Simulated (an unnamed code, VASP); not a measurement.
WSe2 in VASP and in the unnamed code

The input INCAR:

```
PREC = Accurate ; ENCUT = 520
EDIFF = 1E-6 ; ISMEAR = 0
SIGMA = 0.05 ; LREAL = F
LASPH = T ; NELM = 100
ALGO = Normal ; ISIF = 2
LWAVE = F ; LCHARG = T
GGA = PE ; IVDW = 12
LELF = T ; LVHAR = T
NBANDS = 35
```

Contents of KPOINTS:

```
Automatic mesh
0
Gamma
  9 9 2
```

The input POSCAR:

```
WSe2
1.0
    3.2790216039      0.0000000000      0.0000000000
   -1.6395108019      2.8397160085      0.0000000000
    0.0000000000      0.0000000000     12.7878979243
W Se
2 4
Direct
    0.4319347425      0.8638694849      0.2500000000
    0.6666666667      0.3333333333      0.7500000000
    0.3333333333      0.6666666667      0.6182859564
    0.6666666667      0.3333333333      0.1182859564
    0.3333333333      0.6666666667      0.8817140436
    0.6666666667      0.3333333333      0.3817140436
```

Input for the unnamed code:

```yaml
crystal:
  lattice:
    - [3.2790216039, 0.0, 0.0]
    - [-1.6395108019, 2.8397160085, 0.0]
    - [0.0, 0.0, 12.7878979243]
  atoms:
    - { symbol: W, position: [0.4319347425, 0.8638694849, 0.25] }
    - { symbol: W, position: [0.6666666667, 0.3333333333, 0.75] }
    - { symbol: Se, position: [0.3333333333, 0.6666666667, 0.6182859564] }
    - { symbol: Se, position: [0.6666666667, 0.3333333333, 0.1182859564] }
    - { symbol: Se, position: [0.3333333333, 0.6666666667, 0.8817140436] }
    - { symbol: Se, position: [0.6666666667, 0.3333333333, 0.3817140436] }
basis:
  ecutwfc: 420
kpoints:
  mp_grid: { grid: [9, 9, 2] }
hamiltonian:
  xc: pbe
  pseudopotentials: { kind: paw, paw: { folder: soft_1 } }
  dispersion: d3bj
scf:
  occupations: { method: gaussian, width: 0.05 }
output:
  forces: true
  stress: true
  eigenvalues: true
```

Alike in both runs: task single point; functional PBE; dispersion D3(BJ); k mesh 9 × 9 × 2; occupations gaussian, width 0.05 eV; no spin polarisation.

```csv
,VASP,unnamed code
version,VASP 6.6.1,unnamed code
potentials or method,"VASP PAW PBE potentials, release 64 (W_sv, Se)","scalar-relativistic, plane waves, PAW"
plane-wave cutoff (eV),520,420
valence electrons in the cell,52,92
```

The unnamed code gave:

| Property | Result |
| --- | --- |
| gap on the k mesh at the Fermi level (eV) | none |
| pressure (GPa) | 10.5 |
| traceless stress, the component that is largest in VASP (GPa) | -11.75 |
| rms of the force components (eV/Å) | 3.323 |

Problem. What did VASP give for the same quantities?

Solution. gap on the k mesh at the Fermi level (eV): none; pressure (GPa): 10.9; traceless stress, the component that is largest in VASP (GPa): -11.87; rms of the force components (eV/Å): 3.341.

Atom by atom the forces differ by 0.027 eV/Å (rms over components). A gap of «none» marks a metal or a gap that the smearing closes. VASP's potentials hold 52 valence electrons a cell and the unnamed code's 92, so a difference there can come from the potentials and not from the codes.

Neither program's run includes spin-orbit coupling.

Run times:

|  | VASP | unnamed code |
| --- | --- | --- |
| wall time | not given | 39 s |
| run on | 1 core | 2 threads |
| processor | Intel Xeon 6975P-C (Granite Rapids) | Arm Neoverse N1 |
| launch command | `mpirun -np 1 vasp_std > vasp.out` | `dft run input.yaml --threads 2 --pin off --max-ram 4096MiB --backend cpu --events-out ev --progress --plain --runs-dir out` |

Each run was timed once on a shared host, so it is rough. A time includes anything else that the run computed. The unnamed code was a development build.
